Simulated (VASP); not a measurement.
Crystal: CsLiCr2Te2S3.

```
CELL_PARAMETERS angstrom
3.42162 -5.18069 0.00784
3.42162 5.18069 0.00784
-2.90411 0.00000 7.43093
ATOMIC_POSITIONS crystal
Cs 0.09374 0.09374 0.00853
Li 0.58875 0.58875 0.55336
Cr 0.05646 0.46755 0.55790
Cr 0.46755 0.05646 0.55790
Te 0.56486 0.87357 0.29035
Te 0.87357 0.56486 0.29035
S 0.81151 0.39697 0.73347
S 0.39697 0.81151 0.73347
S 0.21404 0.21404 0.48371
```

Base run:

* Program: VASP 6.6.1
* Functional: PBE
* Potentials or basis: VASP PAW PBE potentials, release 64 (Cs_sv, Li_sv, Cr_pv, Te, S)
* Cutoff: 520 eV
* k mesh: 5 × 5 × 4
* Occupations: fermi-dirac, width 0.05 eV
* Spin: collinear spin, ferromagnetic start
* Starting moments: [0.0, 0.0, 3.0, 3.0, 0.0, 0.0, 0.0, 0.0, 0.0] μB
* Hubbard terms: Cr d U = 6.0 eV

Its results: net moment 5.89 μB per cell; site moments Cs -0.00; Li +0.00; Cr +3.44; Te -0.12; S -0.23, -0.25 (each value once) μB; largest force 2.337 eV/Å.

Question: The run is repeated on the same cell with these changes: hubbard terms from Cr d U = 6.0 eV to none. What comes out?

Answer: Net moment 4.01 μB per cell; site moments Cs -0.00; Li +0.00; Cr +2.27; Te -0.19; S -0.08 μB; largest force 0.012 eV/Å.

Caveats: the run started ferromagnetic, and an antiferromagnetic order may lie lower in energy; forces of over 1 eV/Å act on the atoms, so gaps and moduli don't describe the material at rest (at least some runs).

Wall times with 9 atoms in the input: PBE+U single point, 8.3 min on 4 MPI ranks of Intel Xeon Platinum 8375C (Ice Lake); PBE single point, 10 min on 2 MPI ranks of Intel Xeon Platinum 8488C (Sapphire Rapids). Launch command of the longer: `mpirun -np 2 vasp_std > vasp.out`. Each time covers all that its run computed. The hosts were shared with other jobs.
